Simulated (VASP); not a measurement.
# CoO (Fm-3m) in VASP: notebook, part 3 of 3

VASP 6.6.1.

## (6) Single point, HSE06, collinear spin, ferromagnetic start

This run uses another cell than the first one, of 10.07 Å³/atom.

Input file POSCAR:

```
CoO
1.0
    0.0000000000      2.1595492692      2.1595492692
    2.1595492692      0.0000000000      2.1595492692
    2.1595492692      2.1595492692      0.0000000000
Co O
1 1
Direct
    0.0000000000      0.0000000000      0.0000000000
    0.5000000000      0.5000000000      0.5000000000
```

Input file INCAR.step1:

```
  ALGO = Normal
  EDIFF = 1E-5
  ENCUT = 640
  GGA = PE
  GGA_COMPAT = False
  ISIF = 2
  ISMEAR = -1
  ISPIN = 2
  KPAR = 8
  LASPH = True
  LCHARG = False
  LMAXMIX = 4
  LORBIT = 11
  LREAL = False
  LWAVE = True
  MAGMOM = 2 0
  NBANDS = 18
  NELM = 200
  PREC = Accurate
  SIGMA = 0.05
```

Input file INCAR.step2:

```
  ALGO = Normal
  EDIFF = 1E-6
  ENCUT = 640
  GGA = PE
  GGA_COMPAT = False
  HFSCREEN = 0.2079
  ISIF = 2
  ISMEAR = -1
  ISPIN = 2
  ISTART = 1
  KPAR = 8
  LASPH = True
  LCHARG = False
  LHFCALC = True
  LMAXMIX = 4
  LORBIT = 11
  LREAL = False
  LWAVE = False
  MAGMOM = 2 0
  NBANDS = 18
  NELM = 200
  PREC = Accurate
  PRECFOCK = Normal
  SIGMA = 0.05
```

Input file KPOINTS:

```
k-points
0
Gamma
  6 6 6
```

Potentials or basis: VASP PAW PBE potentials, release 64 (Co, O).

Command:

```sh
> cat potpaw_PBE.64/Co/POTCAR potpaw_PBE.64/O/POTCAR > POTCAR
> cp INCAR.step1 INCAR
> mpirun -np 8 vasp_std > vasp.out
> cp INCAR.step2 INCAR
> mpirun -np 8 vasp_std > vasp.out
```

OUTCAR:

```text
EDIFF = 1E-6
   ENCUT = 640
   GGA = PE
   HFSCREEN = 0.2079
   ISIF = 2
   ISMEAR = -1
   ISPIN = 2
   ISTART = 1
   LASPH = True
   LHFCALC = True
   LORBIT = 11
   LREAL = False
   NELM = 200
   PREC = Accurate
   PRECFOCK = Normal

 ion  position               nearest neighbor table
   1  0.000  0.000  0.000-   2 2.16   2 2.16   2 2.16   2 2.16   2 2.16   2 2.16
   2  0.500  0.500  0.500-   1 2.16   1 2.16   1 2.16   1 2.16   1 2.16   1 2.16

  LATTYP: Found a face centered cubic cell.
 ALAT       =     4.3190985384

  Lattice vectors:

 A1 = (   0.0000000000,   2.1595492692,   2.1595492692)
 A2 = (   2.1595492692,   0.0000000000,   2.1595492692)
 A3 = (   2.1595492692,   2.1595492692,   0.0000000000)

Analysis of symmetry for initial positions (statically):
=====================================================================
 Subroutine PRICEL returns:
 Original cell was already a primitive cell.

 Routine SETGRP: Setting up the symmetry group for a
 face centered cubic supercell.

 Subroutine GETGRP returns: Found 48 space group operations
 (whereof 48 operations were pure point group operations)
 out of a pool of 48 trial point group operations.

The static configuration has the point symmetry O_h .

Analysis of symmetry for dynamics (positions and initial velocities):
=====================================================================
 Subroutine PRICEL returns:
 Original cell was already a primitive cell.

 Routine SETGRP: Setting up the symmetry group for a
 face centered cubic supercell.

 Subroutine GETGRP returns: Found 48 space group operations
 (whereof 48 operations were pure point group operations)
 out of a pool of 48 trial point group operations.

The dynamic configuration has the point symmetry O_h .

Analysis of structural, dynamic, and magnetic symmetry:
=====================================================================
 Subroutine PRICEL returns:
 Original cell was already a primitive cell.

 Routine SETGRP: Setting up the symmetry group for a
[... 149 lines left out ...]
  free energy    TOTEN  =       -18.00902632 eV

  energy without entropy =      -17.99411166  energy(sigma->0) =      -18.00156899

 E-fermi :   6.7300     XC(G=0):  -9.9462

 val. band max:        6.7205657815   @ k =  -0.3333   0.5000   0.1667
 cond. band min:       6.7543032699   @ k =   0.5000   0.3333   0.1667
 fundamental gap:      0.0337374884
 Fermi energy:         6.7299909464

 spin component 1

 k-point     1 :       0.0000    0.0000    0.0000
  band No.  band energies     occupation
      1     -15.0787      1.00000
      2       1.0435      1.00000
      3       1.0435      1.00000
      4       1.5252      1.00000
      5       1.5252      1.00000
      6       1.5252      1.00000
[... 312 lines left out ...]
      4       0.2233      1.00000
      5       1.7029      1.00000
      6       2.3619      1.00000
[... 10 lines left out ...]
     17      38.4105      0.00000
     18      39.3366      0.00000
 Fermi energy:         6.7299909464

 spin component 2

 k-point     1 :       0.0000    0.0000    0.0000
  band No.  band energies     occupation
      1     -14.4713      1.00000
      2       4.1772      1.00000
      3       4.1772      1.00000
      4       4.1772      1.00000
      5       5.2295      1.00000
      6       5.2297      1.00000
[... 313 lines left out ...]
      5       5.5555      1.00000
      6       6.7206      0.54699
[... 10 lines left out ...]
     17      39.3375      0.00000
     18      39.4050      0.00000

------------------------ aborting loop because EDIFF is reached ----------------------------------------

  FORCE on cell =-STRESS in cart. coord.  units (eV):
  Direction    XX          YY          ZZ          XY          YZ          ZX
  --------------------------------------------------------------------------------------
  -------------------------------------------------------------------------------------
  Total       -1.8189998     -1.8189998     -1.8189998      0.0000000      0.0000000      0.0000000
  in kB     -144.6851293   -144.6851293   -144.6851293      0.0000000      0.0000000      0.0000000
  external PRESSURE =    -144.6851293 kB  Pullay stress =       0.0000000 kB

 VOLUME and BASIS-vectors are now :
 -----------------------------------------------------------------------------
  energy-cutoff  :      640.00
  volume of cell :       20.14
      direct lattice vectors                 reciprocal lattice vectors
     0.000000000  2.159549269  2.159549269    -0.231529795  0.231529795  0.231529795
     2.159549269  0.000000000  2.159549269     0.231529795 -0.231529795  0.231529795
     2.159549269  2.159549269  0.000000000     0.231529795  0.231529795 -0.231529795

 POSITION                                       TOTAL-FORCE (eV/Angst)
 -----------------------------------------------------------------------------------
      0.00000      0.00000      0.00000         0.000000      0.000000      0.000000
      2.15955      2.15955      2.15955        -0.000000     -0.000000     -0.000000
 -----------------------------------------------------------------------------------
    total drift:                                0.000001      0.000001      0.000002

  FREE ENERGIE OF THE ION-ELECTRON SYSTEM (eV)
  ---------------------------------------------------
  free  energy   TOTEN  =       -18.0090263228 eV

  energy  without entropy=      -17.9941116592  energy(sigma->0) =      -18.00156899

 total charge

# of ion       s       p       d       tot
------------------------------------------
    1        0.273   0.337   7.061   7.671
    2        1.549   3.466   0.000   5.015
--------------------------------------------------
tot          1.823   3.803   7.061  12.687

 magnetization (x)

# of ion       s       p       d       tot
------------------------------------------
    1        0.012   0.009   2.705   2.725
    2        0.025   0.234   0.000   0.260
--------------------------------------------------
tot          0.037   0.243   2.705   2.985
```

OUTCAR.step1:

```text
EDIFF = 1E-5
   ENCUT = 640
   GGA = PE
   ISIF = 2
   ISMEAR = -1
   ISPIN = 2
   LASPH = True
   LORBIT = 11
   LREAL = False
[... 910 lines left out ...]

 total charge

# of ion       s       p       d       tot
------------------------------------------
    1        0.282   0.329   7.117   7.728
    2        1.552   3.405   0.000   4.957
--------------------------------------------------
tot          1.835   3.734   7.117  12.686

 magnetization (x)

# of ion       s       p       d       tot
------------------------------------------
    1        0.020   0.017   2.524   2.561
    2        0.027   0.261   0.000   0.288
--------------------------------------------------
tot          0.047   0.278   2.524   2.849
```

OSZICAR.step1:

```text
N       E                     dE             d eps       ncg     rms          rms(c)
DAV:   1     0.919471577962E+02    0.91947E+02   -0.73449E+03  1184   0.112E+03
DAV:   2    -0.930876657954E+01   -0.10126E+03   -0.85899E+02  1214   0.245E+02
DAV:   3    -0.154321494688E+02   -0.61234E+01   -0.59075E+01  1322   0.627E+01
DAV:   4    -0.155011316033E+02   -0.68982E-01   -0.68923E-01  1346   0.646E+00
DAV:   5    -0.155028785088E+02   -0.17469E-02   -0.17467E-02  1436   0.101E+00    0.163E+01
DAV:   6    -0.144922950627E+02    0.10106E+01   -0.18049E+01  1434   0.611E+01    0.212E+01
DAV:   7    -0.132014015391E+02    0.12909E+01   -0.93088E+00  1418   0.497E+01    0.800E+00
DAV:   8    -0.130630157273E+02    0.13839E+00   -0.44347E-01  1550   0.103E+01    0.390E+00
DAV:   9    -0.130767708559E+02   -0.13755E-01   -0.32808E-01  1616   0.947E+00    0.329E+00
DAV:  10    -0.130417099514E+02    0.35061E-01   -0.14776E-01  1632   0.715E+00    0.369E-01
DAV:  11    -0.130418807314E+02   -0.17078E-03   -0.15771E-02  1498   0.138E+00    0.380E-01
DAV:  12    -0.130417776437E+02    0.10309E-03   -0.15683E-03  1628   0.644E-01    0.542E-02
DAV:  13    -0.130418477904E+02   -0.70147E-04   -0.14343E-04  1430   0.119E-01    0.929E-02
DAV:  14    -0.130418185789E+02    0.29212E-04   -0.12238E-05   800   0.434E-02    0.386E-02
DAV:  15    -0.130418130250E+02    0.55539E-05   -0.11071E-05   650   0.575E-02
   1 F= -.13041813E+02 E0= -.13023468E+02  d E =-.366902E-01  mag=     2.9009
```

Wall time 11 min (8 MPI ranks of AMD EPYC 7R43 (Zen 3), shared host); peak memory 0.24 GiB.

Results:

```
Free energy                                           : -18.0090 eV
Pressure                                              : -14.5 GPa
Band gap on the k mesh                                : zero (filled and empty bands overlap)
Net moment                                            : 3.00 μB per cell
Site moments                                          : Co +2.73; O +0.26 μB
Valence electrons inside the program's atomic spheres : Co 7.67; O 5.01
```

Caveat: the k points lie up to 0.42 Å⁻¹ apart, too coarse for converged energies and pressures of a metal; the PAW data sets were made with another functional, which shifts forces and pressure a little; a cell with one magnetic atom can't hold antiferromagnetic order, which such compounds often take.

## (7) The runs side by side

| task | level | potentials or basis | cell | k mesh | cutoff (eV) | smearing | grid for exact exchange (PRECFOCK) | second try | share of exact exchange | screening parameter | gap on the mesh (eV) | pressure (GPa) | moment (μB) |
| --- | --- | --- | --- | --- | --- | --- | --- | --- | --- | --- | --- | --- | --- |
| relaxation of cell and atoms | PBEsol | VASP PAW PBE potentials, release 64 (Co_sv, O) | relaxed from a = 3.014 Å, angles 60.0°, 2 atoms | 11 × 11 × 11 | 700 | fermi-dirac 0.05 eV | - | - | - | - | none | 0.0 | 2.78 |
| single point | PBEsol+D3(BJ) | VASP PAW PBE potentials, release 64 (Co_sv, O) | a = 3.007 Å, angles 60.0°, 2 atoms | 11 × 11 × 11 | 700 | fermi-dirac 0.05 eV | - | - | - | - | none | -1.1 | 2.94 |
| single point | PBE+D4 | VASP PAW PBE potentials, release 64 (Co_sv, O) | a = 2.984 Å, angles 60.0°, 2 atoms | 11 × 11 × 11 | 700 | fermi-dirac 0.05 eV | - | - | - | - | none | -1.1 | 2.85 |
| single point | PBE | VASP PAW PBE potentials, release 64 (Co_sv, O) | a = 3.014 Å, angles 60.0°, 2 atoms | 11 × 11 × 11 | 700 | gaussian 0.029 eV | - | - | - | - | none | -3.1 | 2.97 |
| single point | HSE06 | VASP PAW PBE potentials, release 64 (Co, O) | a = 3.054 Å, angles 60.0°, 2 atoms | 6 × 6 × 6 | 640 | fermi-dirac 0.05 eV | Normal | timeout | 0.25 | 0.2079 1/Å | none | -14.5 | 3.00 |

Alike in all rows: spin collinear, ferromagnetic start.

Caveats: some runs use coarse meshes; a cell with one magnetic atom can't hold antiferromagnetic order, which such compounds often take; semilocal functionals often make such compounds metallic where correlation or magnetic order opens a gap, which also shifts bond lengths (at least some runs); the PAW data sets were made with another functional, which shifts forces and pressure a little (at least some runs); the cell stands under tension (at least some runs).

Total energies depend on the potentials used, so only differences within one code and one set of settings carry meaning.

The gap in the log of VASP goes by the Fermi energy; the results here count the filled bands.